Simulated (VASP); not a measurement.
Here is a VASP 6.6.1 calculation.

The input POSCAR:

```
Co
1.0
    0.0000000000      1.6957570625      1.6957570625
    1.6957570625      0.0000000000      1.6957570625
    1.6957570625      1.6957570625      0.0000000000
Co
1
Direct
    0.0000000000      0.0000000000      0.0000000000
```

The input INCAR.step1:

```
ALGO     = Normal         # electronic algorithm
EDIFF    = 1E-5           # SCF threshold, eV
ENCUT    = 520            # plane-wave cutoff, eV
GGA      = PE             # functional
ISIF     = 2              # what is computed and relaxed
ISMEAR   = -1             # smearing method
LASPH    = True           # aspherical terms in the spheres
LCHARG   = False          # write CHGCAR
LREAL    = False          # projectors in reciprocal space
LWAVE    = True           # write WAVECAR
NBANDS   = 10             # bands
NELM     = 60             # most SCF steps
PREC     = Accurate       # precision mode
SIGMA    = 0.1            # smearing width, eV
```

INCAR.step2

```
ALGO     = Normal         # electronic algorithm
EDIFF    = 1E-6           # SCF threshold, eV
ENCUT    = 520            # plane-wave cutoff, eV
GGA      = PE             # functional
HFSCREEN = 0.2079         # screening, 1/A
ISIF     = 2              # what is computed and relaxed
ISMEAR   = -1             # smearing method
ISTART   = 1            
LASPH    = True           # aspherical terms in the spheres
LCHARG   = False          # write CHGCAR
LHFCALC  = True           # exact exchange
LREAL    = False          # projectors in reciprocal space
LWAVE    = False          # write WAVECAR
NBANDS   = 10             # bands
NELM     = 60             # most SCF steps
PREC     = Accurate       # precision mode
PRECFOCK = Normal       
SIGMA    = 0.1            # smearing width, eV
```

Contents of KPOINTS:

```
k-points
0
Gamma
  6 6 6
```

Potentials or basis: VASP PAW PBE potentials, release 64 (Co).

The run is started by

```sh
$ cat potpaw_PBE.64/Co/POTCAR > POTCAR
$ cp INCAR.step1 INCAR
$ mpirun -np 1 vasp_std > vasp.out
$ cp INCAR.step2 INCAR
$ mpirun -np 1 vasp_std > vasp.out
```

(1) What does it give for the band gap on the k mesh?

(2) What does it give for the pressure?

Answers

(1) zero (an odd number of electrons rules out a gap without spin polarisation).

(2) 7.4 GPa.

Caveat: the k points lie up to 0.53 Å⁻¹ apart, too coarse for converged energies and pressures of a metal; the PAW data sets were made with another functional, which shifts forces and pressure a little; the run has no spin polarisation.

Time and hardware: the HSE06 single point behind this took 8.6 min of wall time on one MPI rank of Intel Xeon 8259CL. The host was shared with other jobs.
